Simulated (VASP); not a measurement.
# Hf2H (Fm-3m) in VASP: relaxation of cell and atoms with PBE

Aim: the relaxation of cell and atoms of Hf2H with PBE.

Everything below comes from runs of VASP 6.6.1. Logs are shortened: lines on timing, memory, paths and dates and some standing lists are left out, and cuts for length are marked.

## 1. The cell of the first run

It takes space group Fm-3m (No. 225, cubic). Conventional cell: a = 5.842 Å, b = 5.842 Å, c = 5.842 Å, α = 90.00°, β = 90.00°, γ = 90.00°. Within 3.3 Å of Hf (site symmetry -43m) lie 4 H at 2.53 Å and 6 Hf at 2.92 Å. H (site symmetry m-3m) has 8 Hf at 2.53 Å within 3.3 Å.

## 2. Relaxation of cell and atoms, PBE

File INCAR:

```
ALGO = Normal
EDIFF = 1E-7
EDIFFG = -0.01
ENCUT = 500
GGA = PE
GGA_COMPAT = F
IBRION = 2
ISIF = 3
ISMEAR = 0
LASPH = T
LCHARG = F
LREAL = F
LWAVE = F
NELM = 120
NELMIN = 4
NSW = 100
PREC = Accurate
SIGMA = 0.1
```

File KPOINTS:

```
k-points
0
Gamma
  14 14 14
```

File POSCAR:

```
Hf2H
1.0
    0.0000000000      2.9209146952      2.9209146952
    2.9209146952      0.0000000000      2.9209146952
    2.9209146952      2.9209146952      0.0000000000
Hf H
2 1
Direct
    0.2500000000      0.2500000000      0.2500000000
    0.7500000000      0.7500000000      0.7500000000
    0.0000000000      0.0000000000      0.0000000000
```

Potentials or basis: VASP PAW PBE potentials, release 64 (Hf_pv, H).

Command:

```sh
> cat potpaw_PBE.64/Hf_pv/POTCAR potpaw_PBE.64/H/POTCAR > POTCAR
> mpirun -np 1 vasp_std > vasp.out
```

OUTCAR:

```text
EDIFF = 1E-7
   EDIFFG = -0.01
   ENCUT = 500
   GGA = PE
   IBRION = 2
   ISIF = 3
   ISMEAR = 0
   LASPH = T
   LREAL = F
   NELM = 120
   NELMIN = 4
   NSW = 100
   PREC = Accurate

 ion  position               nearest neighbor table
   1  0.250  0.250  0.250-   2 2.92   2 2.92   2 2.92   2 2.92   2 2.92   2 2.92
   2  0.750  0.750  0.750-   1 2.92   1 2.92   1 2.92   1 2.92   1 2.92   1 2.92
   3  0.000  0.000  0.000-

  LATTYP: Found a face centered cubic cell.
 ALAT       =     5.8418293904

  Lattice vectors:

 A1 = (   0.0000000000,   2.9209146952,   2.9209146952)
 A2 = (   2.9209146952,   0.0000000000,   2.9209146952)
 A3 = (   2.9209146952,   2.9209146952,   0.0000000000)

Analysis of symmetry for initial positions (statically):
=====================================================================
 Subroutine PRICEL returns:
 Original cell was already a primitive cell.

 Routine SETGRP: Setting up the symmetry group for a
 face centered cubic supercell.

 Subroutine GETGRP returns: Found 48 space group operations
 (whereof 48 operations were pure point group operations)
 out of a pool of 48 trial point group operations.

The static configuration has the point symmetry O_h .

Analysis of symmetry for dynamics (positions and initial velocities):
=====================================================================
 Subroutine PRICEL returns:
 Original cell was already a primitive cell.

 Routine SETGRP: Setting up the symmetry group for a
 face centered cubic supercell.

 Subroutine GETGRP returns: Found 48 space group operations
 (whereof 48 operations were pure point group operations)
 out of a pool of 48 trial point group operations.

The dynamic configuration has the point symmetry O_h .

 Subroutine INISYM returns: Found 48 space group operations
 (whereof 48 operations are pure point group operations),
 and found     1 'primitive' translations

----------------------------------------------------------------------------------------

                                     Primitive cell

  volume of cell :      49.8410

  direct lattice vectors                    reciprocal lattice vectors
     0.000000000  2.920914695  2.920914695    -0.171179255  0.171179255  0.171179255
     2.920914695  0.000000000  2.920914695     0.171179255 -0.171179255  0.171179255
     2.920914695  2.920914695  0.000000000     0.171179255  0.171179255 -0.171179255

  length of vectors
     4.130797176  4.130797176  4.130797176     0.296491166  0.296491166  0.296491166

  position of ions in fractional coordinates (direct lattice)
     0.250000000  0.250000000  0.250000000
     0.750000000  0.750000000  0.750000000
     0.000000000  0.000000000  0.000000000

  ion indices of the primitive-cell ions
   primitive index   ion index
                 1           1
                 2           2
                 3           3

----------------------------------------------------------------------------------------

 KPOINTS: k-points

Automatic generation of k-mesh.
 Grid dimensions read from file:
 generate k-points for:   14   14   14

 Generating k-lattice:

  Cartesian coordinates                     Fractional coordinates (reciprocal lattice)
    -0.012227090  0.012227090  0.012227090     0.071428571  0.000000000  0.000000000
     0.012227090 -0.012227090  0.012227090     0.000000000  0.071428571  0.000000000
     0.012227090  0.012227090 -0.012227090     0.000000000  0.000000000  0.071428571

  Length of vectors
     0.021177940  0.021177940  0.021177940

  Shift w.r.t. Gamma in fractional coordinates (k-lattice)
     0.000000000  0.000000000  0.000000000

 Subroutine IBZKPT returns following result:
 ===========================================

 Found    104 irreducible k-points:

 Following reciprocal coordinates:
            Coordinates               Weight
  0.000000  0.000000  0.000000      1.000000
  0.071429  0.000000  0.000000      8.000000
  0.142857  0.000000  0.000000      8.000000
  0.214286  0.000000  0.000000      8.000000
  0.285714  0.000000  0.000000      8.000000
  0.357143  0.000000  0.000000      8.000000
[... 16 lines left out ...]
  0.214286  0.142857  0.000000     24.000000
  0.285714  0.142857  0.000000     24.000000
 [... further k-points ...]
   k-points           NKPTS =    104   k-points in BZ     NKDIM =    104   number of bands    NBANDS=     14
   number of dos      NEDOS =    301   number of ions     NIONS =      3
   total plane-waves  NPLWV =  27000
   dimension x,y,z NGX =    30 NGY =   30 NGZ =   30
   dimension x,y,z NGXF=    60 NGYF=   60 NGZF=   60
   ions per type =               2   1
   NGX,Y,Z   is equivalent  to a cutoff of  12.07, 12.07, 12.07 a.u.
   NGXF,Y,Z  is equivalent  to a cutoff of  24.15, 24.15, 24.15 a.u.
 SYSTEM =  unknown system
   PREC   = accura    normal or accurate (medium, high low for compatibility)
   ISTART =      0    job   : 0-new  1-cont  2-samecut
   ICHARG =      2    charge: 1-file 2-atom 10-const
   ISPIN  =      1    spin polarized calculation?
   LNONCOLLINEAR =      F non collinear calculations
   LSORBIT =      F    spin-orbit coupling
   LASPH  =      T    aspherical Exc in radial PAW
   ENCUT  =  500.0 eV  36.75 Ry    6.06 a.u.   7.53  7.53  7.53*2*pi/ulx,y,z
   NELM   =    120;   NELMIN=  4; NELMDL= -5     # of ELM steps
   EDIFF  = 0.1E-06   stopping-criterion for ELM
   LREAL  =      F    real-space projection
   EDIFFG = -.1E-01   stopping-criterion for IOM
   NSW    =    100    number of steps for IOM
   IBRION =      2    ionic relax: 0-MD 1-quasi-New 2-CG
   NFREE  =      1    steps in history (QN), initial steepest desc. (CG)
   ISIF   =      3    stress and relaxation
   ISYM   =      2    0-nonsym 1-usesym 2-fastsym
   POTIM  = 0.5000    time-step for ionic-motion
   TEBEG  =    0.0;   TEEND  =   0.0 temperature during run
   PSTRESS=    0.0 pullay stress
   NELECT =      21.0000    total number of electrons
   NUPDOWN=      -1.0000    fix difference up-down
   EMIN   =  10.00;   EMAX   =-10.00  energy-range for DOS
   EFERMI =   0.00;   METHOD = LEGACY
   ISMEAR =     0;   SIGMA  =   0.10  broadening in eV -4-tet -1-fermi 0-gaus
   EFERMI_NEDOS =   21; number of points for ismear=-14 and -15
   IALGO  =     38    algorithm
   IMIX   =      4    mixing-type and parameters
     AMIX     =   0.40;   BMIX     =  1.00
     AMIX_MAG =   1.60;   BMIX_MAG =  1.00
  volume/ion in A,a.u.               =      16.61       112.11
  Fermi-wavevector in a.u.,A,eV,Ry     =   1.227305  2.319270 20.494140  1.506277
  Thomas-Fermi vector in A             =   2.362273
   LORBIT       =      0    0 simple, 1 ext, 2 COOP (PROOUT), +10 PAW based schemes
   GGA     = PE    functional components
   LHFCALC =     F    Hartree Fock is set to
   AEXX    =    0.0000 exact exchange contribution
   IVDW    =     0    specifies the selected vdW correction
   LEPSILON=     F    determine dielectric tensor
   LRPA    =     F    only Hartree local field effects (RPA)
 conjugate gradient relaxation of ions
 non-spin polarized calculation
 Gauss-broadening in eV      SIGMA  =   0.10
  energy-cutoff  :      500.00
  volume of cell :       49.84
 maximum number of plane-waves:      1295
   NGX = 15   NGY = 15   NGZ = 15

--------------------------------------- Ionic step        1  -------------------------------------------

 number of electron      20.9999997 magnetization

 Free energy of the ion-electron system (eV)
  ---------------------------------------------------
  ext. energy  EPLUGINS =         0.00000000
  ---------------------------------------------------
  free energy    TOTEN  =       -21.46372313 eV

  energy without entropy =      -21.45008567  energy(sigma->0) =      -21.45690440

------------------------ aborting loop because EDIFF is reached ----------------------------------------

  FORCE on cell =-STRESS in cart. coord.  units (eV):
  Direction    XX          YY          ZZ          XY          YZ          ZX
  --------------------------------------------------------------------------------------
  -------------------------------------------------------------------------------------
  Total       -0.4269347     -0.4269347     -0.4269347      0.0000000     -0.0000000      0.0000000
  in kB      -13.7241487    -13.7241487    -13.7241487      0.0000000     -0.0000000      0.0000000
  external PRESSURE =     -13.7241487 kB  Pullay stress =       0.0000000 kB
[... 59 lines left out ...]
  energy  without entropy=      -21.4534071092  energy(sigma->0) =      -21.46001722

--------------------------------------- Ionic step        3  -------------------------------------------

 number of electron      21.0000001 magnetization

 Free energy of the ion-electron system (eV)
  ---------------------------------------------------
  ext. energy  EPLUGINS =         0.00000000
  ---------------------------------------------------
  free energy    TOTEN  =       -21.46702537 eV

  energy without entropy =      -21.45371295  energy(sigma->0) =      -21.46036916

 E-fermi :   4.2881     XC(G=0): -11.0675

 val. band max:        4.2855757891   @ k =  -0.3571   0.0714   0.0000
 cond. band min:       4.2890761119   @ k =  -0.2143   0.2143   0.0714
 fundamental gap:      0.0035003228
 Fermi energy:         4.2880712125

 k-point     1 :       0.0000    0.0000    0.0000
  band No.  band energies     occupation
      1     -26.3240      2.00000
      2     -26.3240      2.00000
      3     -26.3240      2.00000
      4     -25.6220      2.00000
      5     -25.6220      2.00000
      6     -25.6220      2.00000
      7      -3.9400      2.00000
      8       2.6641      2.00000
      9       2.6641      2.00000
     10       2.6641      2.00000
     11       2.7917      2.00000
     12       2.7917      2.00000
     13       5.3142      0.00000
     14      10.7731      0.00000
[... 375 lines left out ...]
 k-point    24 :       0.2857    0.1429    0.0000
  band No.  band energies     occupation
      1     -26.3395      2.00000
      2     -26.3342      2.00000
      3     -26.0091      2.00000
      4     -26.0024      2.00000
      5     -25.6369      2.00000
      6     -25.6311      2.00000
      7      -2.8282      2.00000
      8       1.3569      2.00000
      9       3.3281      2.00000
     10       3.7325      2.00000
     11       3.7574      2.00000
     12       3.9241      2.00000
     13       7.4572      0.00000
     14       7.7362      0.00000

 [... further k-points ...]
[... 5 lines left out ...]
  --------------------------------------------------------------------------------------
  -------------------------------------------------------------------------------------
  Total        0.0013239      0.0013239      0.0013239      0.0000000      0.0000000      0.0000000
  in kB        0.0432163      0.0432163      0.0432163      0.0000000      0.0000000      0.0000000
  external PRESSURE =       0.0432163 kB  Pullay stress =       0.0000000 kB
[... 18 lines left out ...]
  FREE ENERGIE OF THE ION-ELECTRON SYSTEM (eV)
  ---------------------------------------------------
  free  energy   TOTEN  =       -21.4670253650 eV

  energy  without entropy=      -21.4537129516  energy(sigma->0) =      -21.46036916

 reached required accuracy - stopping structural energy minimisation
```

Wall time 3.7 min (1 thread of Intel Xeon 8481C, shared host); peak memory 0.22 GiB.

Results:

| Item | Value |
| --- | --- |
| Free energy | -21.4670 eV |
| Relaxed volume | 16.36 Å³/atom |
| Relaxed cell | a = 4.110 Å, b = 4.110 Å, c = 4.110 Å, α = 60.00°, β = 60.00°, γ = 60.00° |
| Space group after relaxing (to 0.1 Å) | Fm-3m (No. 225) |
| Energy gained by relaxing | 1.1 meV/atom |
| Ionic steps | 3 |
| Pressure after relaxing | 0.0 GPa |
| Band gap on the k mesh | zero (an odd number of electrons rules out a gap without spin polarisation) |

The path:
| step | energy change (eV) | largest force (eV/Å) | pressure (GPa) | volume (Å³) |
| --- | --- | --- | --- | --- |
| 1 | 0.0000 | 0.0000 | -1.37 | 49.84 |
| 2 | -0.0029 | 0.0000 | 0.50 | 48.82 |
| 3 | -0.0033 | 0.0000 | 0.00 | 49.08 |

Final structure:
```
CELL_PARAMETERS angstrom
0.00000 2.90598 2.90598
2.90598 0.00000 2.90598
2.90598 2.90598 0.00000
ATOMIC_POSITIONS crystal
Hf 0.25000 0.25000 0.25000
Hf 0.75000 0.75000 0.75000
H 0.00000 0.00000 0.00000
```

Caveat: spin-orbit coupling is left out, which moves the levels of the heavy elements.
